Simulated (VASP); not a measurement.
# B in VASP: notebook

B is run at these levels: LDA; tasks: relaxation of cell and atoms, single point.

Everything below comes from runs of VASP 6.6.1. Logs are shortened: lines on timing, memory, paths and dates and some standing lists are left out, and cuts for length are marked.

**1. The cell of the first run**

The typed cell holds 4 atoms: a = 2.598 Å, b = 2.598 Å, c = 7.159 Å, α = 90.00°, β = 90.00°, γ = 119.97°.

**2. Relaxation of cell and atoms, LDA**

Contents of INCAR:

```
SYSTEM = B
  PREC = Accurate
  ENCUT = 600
  EDIFF = 1E-6
  ISMEAR = 0
  SIGMA = 0.1
  LREAL = .FALSE.
  LASPH = .TRUE.
  NELM = 60
  ALGO = Normal
  ISIF = 3
  LWAVE = .FALSE.
  LCHARG = .FALSE.
  IBRION = 2
  NSW = 80
  EDIFFG = -0.05
```

Contents of KPOINTS:

```
regular mesh
0
G
  8 8 4
  0 0 0
```

Contents of POSCAR:

```
B
1.0
    1.2996625387     -2.2498361641      0.0000000000
    1.2996625387      2.2498361641      0.0000000000
    0.0000000000      0.0000000000      7.1588367750
B
4
Direct
    0.0833017589      0.9166982411      0.7500092796
    0.5833017589      0.4166982411      0.2499907204
    0.9166982411      0.0833017589      0.2499907204
    0.4166982411      0.5833017589      0.7500092796
```

Potentials or basis: VASP PAW LDA potentials, release 64 (B).

Run with:

```bash
> cat potpaw_LDA.64/B/POTCAR > POTCAR
> mpirun -np 1 vasp_std > vasp.out
```

OUTCAR:

```text
SYSTEM = B
   PREC = Accurate
   ENCUT = 600
   EDIFF = 1E-6
   ISMEAR = 0
   LREAL = .FALSE.
   LASPH = .TRUE.
   NELM = 60
   ISIF = 3
   IBRION = 2
   NSW = 80
   EDIFFG = -0.05

 ion  position               nearest neighbor table
   1  0.083  0.917  0.750-   4 1.50   4 1.50   4 1.50
   2  0.583  0.417  0.250-   3 1.50   3 1.50   3 1.50
   3  0.917  0.083  0.250-   2 1.50   2 1.50   2 1.50
   4  0.417  0.583  0.750-   1 1.50   1 1.50   1 1.50

  LATTYP: Found a base centered orthorhombic cell.
 ALAT       =     2.5993250774
 B/A-ratio  =     1.7310925699
 C/A-ratio  =     2.7541136879

  Lattice vectors:

 A1 = (   1.2996625387,  -2.2498361641,   0.0000000000)
 A2 = (   1.2996625387,   2.2498361641,   0.0000000000)
 A3 = (   0.0000000000,   0.0000000000,   7.1588367750)

Analysis of symmetry for initial positions (statically):
=====================================================================
 Subroutine PRICEL returns:
 Original cell was already a primitive cell.

 Routine SETGRP: Setting up the symmetry group for a
 base centered orthorhombic supercell.

 Subroutine GETGRP returns: Found  8 space group operations
 (whereof  4 operations were pure point group operations)
 out of a pool of  8 trial point group operations.

The static configuration has the point symmetry C_2h.
 The point group associated with its full space group is D_2h.

Analysis of symmetry for dynamics (positions and initial velocities):
=====================================================================
 Subroutine PRICEL returns:
 Original cell was already a primitive cell.

 Routine SETGRP: Setting up the symmetry group for a
 base centered orthorhombic supercell.

 Subroutine GETGRP returns: Found  8 space group operations
 (whereof  4 operations were pure point group operations)
 out of a pool of  8 trial point group operations.

The dynamic configuration has the point symmetry C_2h.
 The point group associated with its full space group is D_2h.

 Subroutine INISYM returns: Found  8 space group operations
 (whereof  4 operations are pure point group operations),
 and found     1 'primitive' translations

----------------------------------------------------------------------------------------

                                     Primitive cell

  volume of cell :      41.8653

  direct lattice vectors                    reciprocal lattice vectors
     1.299662539 -2.249836164  0.000000000     0.384715251 -0.222238405  0.000000000
     1.299662539  2.249836164  0.000000000     0.384715251  0.222238405  0.000000000
     0.000000000  0.000000000  7.158836775     0.000000000  0.000000000  0.139687498

  length of vectors
     2.598246616  2.598246616  7.158836775     0.444292396  0.444292396  0.139687498

  position of ions in fractional coordinates (direct lattice)
     0.083301759  0.916698241  0.750009280
     0.583301759  0.416698241  0.249990720
     0.916698241  0.083301759  0.249990720
     0.416698241  0.583301759  0.750009280

  ion indices of the primitive-cell ions
   primitive index   ion index
                 1           1
                 2           2
                 3           3
                 4           4

----------------------------------------------------------------------------------------

 KPOINTS: regular mesh

Automatic generation of k-mesh.
 Grid dimensions read from file:
 generate k-points for:    8    8    4

 Generating k-lattice:

  Cartesian coordinates                     Fractional coordinates (reciprocal lattice)
     0.048089406 -0.027779801  0.000000000     0.125000000 -0.000000000  0.000000000
     0.048089406  0.027779801  0.000000000    -0.000000000  0.125000000  0.000000000
     0.000000000  0.000000000  0.034921875     0.000000000  0.000000000  0.250000000

  Length of vectors
     0.055536549  0.055536549  0.034921875

  Shift w.r.t. Gamma in fractional coordinates (k-lattice)
     0.000000000  0.000000000  0.000000000

 Subroutine IBZKPT returns following result:
 ===========================================

 Found     63 irreducible k-points:

 Following reciprocal coordinates:
            Coordinates               Weight
  0.000000  0.000000  0.000000      1.000000
  0.125000  0.000000  0.000000      4.000000
  0.250000  0.000000  0.000000      4.000000
  0.375000  0.000000  0.000000      4.000000
  0.500000  0.000000  0.000000      2.000000
  0.125000  0.125000  0.000000      2.000000
[... 16 lines left out ...]
  0.125000  0.000000  0.250000      8.000000
  0.250000  0.000000  0.250000      8.000000
 [... further k-points ...]
   k-points           NKPTS =     63   k-points in BZ     NKDIM =     63   number of bands    NBANDS=     10
   number of dos      NEDOS =    301   number of ions     NIONS =      4
   total plane-waves  NPLWV =  34560
   dimension x,y,z NGX =    24 NGY =   24 NGZ =   60
   dimension x,y,z NGXF=    48 NGYF=   48 NGZF=  120
   ions per type =               4
   NGX,Y,Z   is equivalent  to a cutoff of  15.36, 15.36, 13.93 a.u.
   NGXF,Y,Z  is equivalent  to a cutoff of  30.71, 30.71, 27.87 a.u.
 SYSTEM =  B
   PREC   = accura    normal or accurate (medium, high low for compatibility)
   ISTART =      0    job   : 0-new  1-cont  2-samecut
   ICHARG =      2    charge: 1-file 2-atom 10-const
   ISPIN  =      1    spin polarized calculation?
   LNONCOLLINEAR =      F non collinear calculations
   LSORBIT =      F    spin-orbit coupling
   LASPH  =      T    aspherical Exc in radial PAW
   ENCUT  =  600.0 eV  44.10 Ry    6.64 a.u.   5.19  5.19 14.30*2*pi/ulx,y,z
   NELM   =     60;   NELMIN=  2; NELMDL= -5     # of ELM steps
   EDIFF  = 0.1E-05   stopping-criterion for ELM
   LREAL  =      F    real-space projection
   EDIFFG = -.5E-01   stopping-criterion for IOM
   NSW    =     80    number of steps for IOM
   IBRION =      2    ionic relax: 0-MD 1-quasi-New 2-CG
   NFREE  =      1    steps in history (QN), initial steepest desc. (CG)
   ISIF   =      3    stress and relaxation
   ISYM   =      2    0-nonsym 1-usesym 2-fastsym
   POTIM  = 0.5000    time-step for ionic-motion
   TEBEG  =    0.0;   TEEND  =   0.0 temperature during run
   PSTRESS=    0.0 pullay stress
   NELECT =      12.0000    total number of electrons
   NUPDOWN=      -1.0000    fix difference up-down
   EMIN   =  10.00;   EMAX   =-10.00  energy-range for DOS
   EFERMI =   0.00;   METHOD = LEGACY
   ISMEAR =     0;   SIGMA  =   0.10  broadening in eV -4-tet -1-fermi 0-gaus
   EFERMI_NEDOS =   21; number of points for ismear=-14 and -15
   IALGO  =     38    algorithm
   IMIX   =      4    mixing-type and parameters
     AMIX     =   0.40;   BMIX     =  1.00
     AMIX_MAG =   1.60;   BMIX_MAG =  1.00
  volume/ion in A,a.u.               =      10.47        70.63
  Fermi-wavevector in a.u.,A,eV,Ry     =   1.079404  2.039777 15.852318  1.165112
  Thomas-Fermi vector in A             =   2.215368
   LORBIT       =      0    0 simple, 1 ext, 2 COOP (PROOUT), +10 PAW based schemes
   GGA     = CA    functional components
   LHFCALC =     F    Hartree Fock is set to
   AEXX    =    0.0000 exact exchange contribution
   IVDW    =     0    specifies the selected vdW correction
   LEPSILON=     F    determine dielectric tensor
   LRPA    =     F    only Hartree local field effects (RPA)
 conjugate gradient relaxation of ions
 non-spin polarized calculation
 Gauss-broadening in eV      SIGMA  =   0.10
  energy-cutoff  :      600.00
  volume of cell :       41.87
 maximum number of plane-waves:      1416
 NGX is ok and might be reduce to    24

--------------------------------------- Ionic step        1  -------------------------------------------

 number of electron      12.0000001 magnetization

 Free energy of the ion-electron system (eV)
  ---------------------------------------------------
  ext. energy  EPLUGINS =         0.00000000
  ---------------------------------------------------
  free energy    TOTEN  =       -22.17584238 eV

  energy without entropy =      -22.16865708  energy(sigma->0) =      -22.17224973

------------------------ aborting loop because EDIFF is reached ----------------------------------------

  FORCE on cell =-STRESS in cart. coord.  units (eV):
  Direction    XX          YY          ZZ          XY          YZ          ZX
  --------------------------------------------------------------------------------------
  -------------------------------------------------------------------------------------
  Total       19.4667586     19.4887861     -0.4623073      0.0000000      0.0000000      0.0000000
  in kB      744.9897137    745.8326993    -17.6924245      0.0000000      0.0000000      0.0000000
  external PRESSURE =     491.0433295 kB  Pullay stress =       0.0000000 kB
[... 1370 lines left out ...]
 k-point    24 :       0.2500    0.0000    0.2500
  band No.  band energies     occupation
      1      -5.8164      2.00000
      2       1.5017      2.00000
      3       4.7478      2.00000
      4       6.7567      2.00000
      5       9.3100      2.00000
      6      12.2803      2.00000
      7      15.3606      0.00000
      8      19.8278      0.00000
      9      21.5464      0.00000
     10      24.7442      0.00000

 [... further k-points ...]

[... ionic steps 4 to 23 ...]

--------------------------------------- Ionic step       24  -------------------------------------------

 number of electron      12.0000000 magnetization

------------------------ aborting loop because EDIFF is reached ----------------------------------------

  FORCE on cell =-STRESS in cart. coord.  units (eV):
  Direction    XX          YY          ZZ          XY          YZ          ZX
  --------------------------------------------------------------------------------------
  -------------------------------------------------------------------------------------
  Total       -0.5441999      0.0000250     -0.1697578      0.0000000      0.0000000      0.0000000
  in kB      -33.2741712      0.0015264    -10.3795499      0.0000000      0.0000000      0.0000000
  external PRESSURE =     -14.5507316 kB  Pullay stress =       0.0000000 kB
[... 61 lines left out ...]
  energy  without entropy=      -27.5856957371  energy(sigma->0) =      -27.58722911

--------------------------------------- Ionic step       26  -------------------------------------------

 number of electron      12.0000000 magnetization

 Free energy of the ion-electron system (eV)
  ---------------------------------------------------
  ext. energy  EPLUGINS =         0.00000000
  ---------------------------------------------------
  free energy    TOTEN  =       -27.58929723 eV

  energy without entropy =      -27.58622503  energy(sigma->0) =      -27.58776113

 E-fermi :   8.3089     XC(G=0): -12.4037

 val. band max:        8.0801854375   @ k =   0.3750   0.2500   0.0000
 cond. band min:       8.3301712383   @ k =  -0.2500   0.1250   0.2500
 fundamental gap:      0.2499858008
 Fermi energy:         8.3088847298

 k-point     1 :       0.0000    0.0000    0.0000
  band No.  band energies     occupation
      1      -8.6581      2.00000
      2       0.2214      2.00000
      3       4.6720      2.00000
      4       4.7609      2.00000
      5       4.9007      2.00000
      6       8.4689      0.02366
      7      11.1075      0.00000
      8      11.4794      0.00000
      9      11.5326      0.00000
     10      12.9080      0.00000
[... 330 lines left out ...]
  FREE ENERGIE OF THE ION-ELECTRON SYSTEM (eV)
  ---------------------------------------------------
  free  energy   TOTEN  =       -27.5892972251 eV

  energy  without entropy=      -27.5862250279  energy(sigma->0) =      -27.58776113

 reached required accuracy - stopping structural energy minimisation
```

Wall time 3.4 min (1 thread of Intel Xeon 6975P-C (Granite Rapids), shared host); peak memory 0.17 GiB.

Results:

| Item | Value |
| --- | --- |
| Free energy | -27.5893 eV |
| Relaxed volume | 6.53 Å³/atom |
| Relaxed cell | a = 3.054 Å, b = 3.054 Å, c = 3.316 Å, α = 90.00°, β = 90.00°, γ = 122.47° |
| Space group after relaxing (to 0.1 Å) | Fmmm (No. 69) |
| Pressure after relaxing | -0.6 GPa |
| Largest force after relaxing | 0.029 eV/Å |
| Band gap on the k mesh | zero (bands 6 and 7 overlap by 2.67 eV) |

Forces on the atoms (eV/Å):
```
B    0.000  0.029  0.000
B    0.000  0.029  0.000
B    0.000 -0.029  0.000
B    0.000 -0.029  0.000
```

Stress tensor (GPa, compression positive):
```
-0.61  0.00  0.00
 0.00 -0.17  0.00
 0.00  0.00 -1.03
```

Final structure:
```
B
1.0
     1.46974   -2.67756    0.00000
     1.46974    2.67756    0.00000
     0.00000    0.00000    3.31643
B
4
Cartesian
  1.4697 2.1809 2.4873
  1.4697 -0.4967 0.8291
  1.4697 -2.1809 0.8291
  1.4697 0.4967 2.4873
```

Levels at points of the mesh, in eV from the Fermi level:
| k point | band 2 | band 3 | band 4 | band 5 | band 6 | band 7 | band 8 | band 9 | band 10 |
| --- | --- | --- | --- | --- | --- | --- | --- | --- | --- |
| (0.00, 0.00, 0.00) | -8.09 | -3.64 | -3.55 | -3.41 | 0.16 | 2.80 | 3.17 | 3.22 | 4.60 |
| (0.50, 0.00, 0.00) | -12.65 | -4.82 | -4.82 | -3.08 | -3.08 | -0.85 | -0.85 | 7.79 | 7.79 |
| (0.50, 0.50, 0.00) | -11.54 | -6.05 | -5.38 | -2.04 | -1.10 | 0.34 | 1.36 | 2.46 | 4.39 |
| (0.00, 0.00, 0.50) | -14.29 | -1.78 | -1.78 | -0.64 | -0.64 | 2.71 | 2.71 | 5.72 | 5.72 |
| (0.50, 0.00, 0.50) | -10.32 | -9.61 | -9.61 | -4.30 | -4.30 | 3.70 | 3.70 | 7.94 | 7.94 |
| (0.50, 0.50, 0.50) | -11.42 | -8.77 | -8.77 | -3.08 | -3.08 | 1.92 | 1.92 | 9.20 | 9.20 |

Caveat: the volume moved by over 15 % at a fixed basis, so the end points are rough; the relaxation stopped at a loose force limit of 0.05 eV/Å, so its end isn't a converged minimum.

**3. Single point, LDA**

This run uses another cell than the first one, of 6.51 Å³/atom.

Contents of INCAR:

```
SYSTEM = B
PREC = Accurate
ENCUT = 520
EDIFF = 1E-7
ISMEAR = 0
SIGMA = 0.1
LREAL = .False.
LASPH = .True.
NELM = 80
ALGO = Normal
ISIF = 2
LWAVE = .False.
LCHARG = .False.
GGA = CA
NBANDS = 14
```

Contents of KPOINTS:

```
Automatic mesh
0
Gamma
  16 16 12
  0 0 0
```

Contents of POSCAR:

```
B
1.0
    1.4642307051     -2.6741541926      0.0000000000
    1.4642307051      2.6741541926      0.0000000000
    0.0000000000      0.0000000000      3.3244020469
B
4
Direct
    0.0927268907      0.9072731093      0.7500000000
    0.5927268907      0.4072731093      0.2500000000
    0.9072731093      0.0927268907      0.2500000000
    0.4072731093      0.5927268907      0.7500000000
```

Potentials or basis: VASP PAW LDA potentials, release 64 (B).

Run with:

```bash
> cat potpaw_LDA.64/B/POTCAR > POTCAR
> mpirun -np 1 vasp_std > vasp.out
```

Wall time 77 s (1 thread of Intel Xeon 6975P-C (Granite Rapids), shared host); peak memory 0.23 GiB.

Results (log left out):

```yaml
Free_energy: -27.5052 eV
Pressure: 0.3 GPa
Largest_force: 0.009 eV/Å
Band_gap_on_the_k_mesh: zero (bands 6 and 7 overlap by 2.96 eV)
```

Forces on the atoms (eV/Å):
```
B    0.000 -0.009  0.000
B    0.000 -0.009  0.000
B    0.000  0.009  0.000
B    0.000  0.009  0.000
```

Stress tensor (GPa, compression positive):
```
0.30 0.00 0.00
0.00 0.34 0.00
0.00 0.00 0.17
```

Levels at points of the mesh, in eV from the Fermi level:
```csv
k point,band 2,band 3,band 4,band 5,band 6,band 7,band 8,band 9,band 10,band 11
"(0.00, 0.00, 0.00)",-7.95,-3.54,-3.31,-3.22,0.36,3.07,3.44,3.49,4.75,7.05
"(0.50, 0.00, 0.00)",-12.46,-4.63,-4.63,-2.91,-2.91,-0.73,-0.73,7.98,7.98,8.99
"(0.50, 0.50, 0.00)",-11.37,-5.82,-5.23,-1.89,-1.01,0.48,1.66,2.61,4.65,11.69
"(0.00, 0.00, 0.50)",-14.14,-1.59,-1.59,-0.42,-0.42,2.97,2.97,5.97,5.97,6.72
"(0.50, 0.00, 0.50)",-10.14,-9.42,-9.42,-4.11,-4.11,3.92,3.92,8.08,8.08,10.51
"(0.50, 0.50, 0.50)",-11.26,-8.60,-8.60,-2.87,-2.87,2.21,2.21,9.27,9.27,11.58
```

The gap in the log of VASP goes by the Fermi energy; the results here count the filled bands.